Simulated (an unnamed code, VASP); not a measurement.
## Al2Zn: VASP beside the unnamed code

```xyz
3
Lattice="2.6940 0.0000 0.0000 -1.3470 2.3331 0.0000 0.0000 0.0000 6.6389" Properties=species:S:1:pos:R:3 pbc="T T T"
Al    0.0000    1.5554    2.1790
Al    1.3470    0.7777    4.4599
Zn    0.0000    0.0000    0.0000
```

Alike in both runs: task single point; functional LDA; k mesh 18 × 18 × 8; occupations gaussian, width 0.15 eV; no spin polarisation.

|  | VASP | unnamed code |
| --- | --- | --- |
| version | VASP 6.6.1 | unnamed code |
| potentials or method | VASP PAW LDA potentials, release 64 (Al, Zn) | scalar-relativistic, plane waves, PAW |
| plane-wave cutoff (eV) | 520 | 520 |
| valence electrons in the cell | 18 | 18 |

The unnamed code gave:

| Quantity | Value |
| --- | --- |
| gap on the k mesh at the Fermi level (eV) | none |
| pressure (GPa) | 9.1 |
| traceless stress, the component that is largest in VASP (GPa) | -0.97 |
| rms of the force components (eV/Å) | 0.016 |

What did VASP give for the same quantities?

gap on the k mesh at the Fermi level (eV): none; pressure (GPa): 9.5; traceless stress, the component that is largest in VASP (GPa): -0.97; rms of the force components (eV/Å): 0.022.

LDA's correlation is that of Perdew and Zunger in VASP and of Perdew and Wang (1992) in the unnamed code. Atom by atom the forces differ by 0.005 eV/Å (rms over components). A gap of «none» marks a metal or a gap that the smearing closes.

Time and hardware:

|  | VASP | unnamed code |
| --- | --- | --- |
| wall time | not given | 28 s |
| run on | 1 core | 1 thread |
| processor | AMD EPYC 9R45 (Zen 5) | Arm Neoverse N1 |
| launch command | `mpirun -np 1 vasp_std > vasp.out` | `dft run input.yaml --threads 1 --pin off --max-ram 2048MiB --backend cpu --events-out ev --progress --plain --runs-dir out` |

Each time is that of a single run on a shared host, so it is rough. A run may also have computed things that aren't shown. The unnamed code was a development build. These times show the scale of the cost.
